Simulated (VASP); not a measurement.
Crystal: CoSi2.

```
CELL_PARAMETERS angstrom
0.00000 2.65642 2.65642
2.65642 0.00000 2.65642
2.65642 2.65642 0.00000
ATOMIC_POSITIONS crystal
Co 0.00000 0.00000 0.00000
Si 0.75000 0.75000 0.75000
Si 0.25000 0.25000 0.25000
```

Base run:

```yaml
Program: VASP 6.6.1
Functional: r2SCAN
Potentials_or_basis: VASP PAW PBE potentials, release 64 (Co, Si)
Cutoff: 660 eV
k_mesh: 7 × 7 × 7
Occupations: fermi-dirac, width 0.1 eV
Spin: no spin polarisation
```

Its results: band gap on the k mesh zero (an odd number of electrons rules out a gap without spin polarisation); pressure 0.1 GPa.

Problem. The run is repeated on the same cell with these changes: functional from r2SCAN to PBE; cutoff from 660 eV to 600 eV. What comes out?

Solution. Band gap on the k mesh zero (an odd number of electrons rules out a gap without spin polarisation); pressure 4.9 GPa.

Caveats: an odd number of electrons without spin polarisation forces a metal; a magnetic or distorted state may lie lower; the PAW data sets were made with another functional, which shifts forces and pressure a little (at least some runs); the cell stands under pressure (at least some runs).

Wall time of the runs with 3 atoms in the input: PBE single point, 31 s; r2SCAN single point, 42 s. They ran on one MPI rank of Intel Xeon 8481C. Launch command: `mpirun -np 1 vasp_std > vasp.out`. The times give a sense of scale, and aren't a controlled comparison. The hosts were shared, so the times are rough.
